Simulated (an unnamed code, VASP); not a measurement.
**One calculation of La, two programs**

```xyz
4
Lattice="3.5930 0.0000 0.0000 -1.7965 3.1116 0.0000 0.0000 0.0000 11.5417" Properties=species:S:1:pos:R:3 pbc="T T T"
La    0.0000    0.0000    0.0000
La    0.0000    0.0000    5.7708
La    0.0000    2.0744    2.8854
La    1.7965    1.0372    8.6563
```

Alike in both runs: functional LDA; k mesh 12 × 12 × 4; occupations gaussian, width 0.1 eV; no spin polarisation.

The unnamed code relaxed the structure, and its values are those at the end. VASP's run is a single point on that final structure, the one shown.

|  | VASP | unnamed code |
| --- | --- | --- |
| version | VASP 6.6.1 | unnamed code |
| potentials or method | VASP PAW LDA potentials, release 64 (La) | scalar-relativistic, plane waves, PAW |
| plane-wave cutoff (eV) | 520 | 600 |
| valence electrons in the cell | 44 | 44 |

|  | VASP | unnamed code | unnamed code less VASP |
| --- | --- | --- | --- |
| gap on the k mesh at the Fermi level (eV) | none | none | - |
| pressure (GPa) | -0.1 | 0.0 | +0.10 |

The unnamed code warns that its potentials were made for another functional, while VASP's fit it. LDA's correlation is that of Perdew and Zunger in VASP and of Perdew and Wang (1992) in the unnamed code. A gap of «none» marks a metal or a gap that the smearing closes.

Neither program's run includes spin-orbit coupling.

Cost of the runs:

- unnamed code: 52 s of wall time on 4 threads of an Intel Xeon Platinum 8259CL (Skylake/Cascade Lake), started by `dft run input.yaml --threads 4 --pin off --max-ram 10240MiB --backend cpu --events-out ev --progress --plain --runs-dir out`.

Each time is that of a single run on a shared host, so it is rough. The unnamed code's time covers its whole relaxation, of 5 steps. The unnamed code was a development build.
